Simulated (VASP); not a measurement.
Here is a VASP 6.6.1 calculation.

File INCAR:

```
SYSTEM = LiMg
PREC = Accurate ; ENCUT = 520
EDIFF = 1E-6 ; ISMEAR = 1
SIGMA = 0.1 ; LREAL = .FALSE.
LASPH = .TRUE. ; NELM = 100
ALGO = Normal ; ISIF = 2
LWAVE = .FALSE. ; LCHARG = .FALSE.
GGA = PS ; NBANDS = 10
```

KPOINTS

```
Automatic mesh
0
G
  5 5 5
  0 0 0
```

Contents of POSCAR:

```
LiMg
1.0
    3.4485800000      0.0137900000      0.0377800000
    0.0137900000      3.3685500000      0.0032800000
    0.0377800000      0.0032800000      3.4519800000
Li Mg
1 1
Direct
    0.0077200000      0.9930600000      0.0034100000
    0.5002300000      0.5006500000      0.5006000000
```

Potentials or basis: VASP PAW PBE potentials, release 64 (Li_sv, Mg).

The run is started by

```console
$ cat potpaw_PBE.64/Li_sv/POTCAR potpaw_PBE.64/Mg/POTCAR > POTCAR
$ mpirun -np 1 vasp_std > vasp.out
```

Problem. Estimate the largest force.

Solution. 0.078 eV/Å.

Forces in eV/Å, atoms in the order of the input:
```
Li  -0.054  0.053 -0.017
Mg   0.054 -0.053  0.017
```

Caveat: the k points lie up to 0.37 Å⁻¹ apart; the PAW data sets were made with another functional, which shifts forces and pressure a little.

Timing: the PBEsol single point behind this (2 atoms in its input) took 26 s (wall time) on one MPI rank of Intel Xeon 8259CL. The host was shared, so the time is rough.
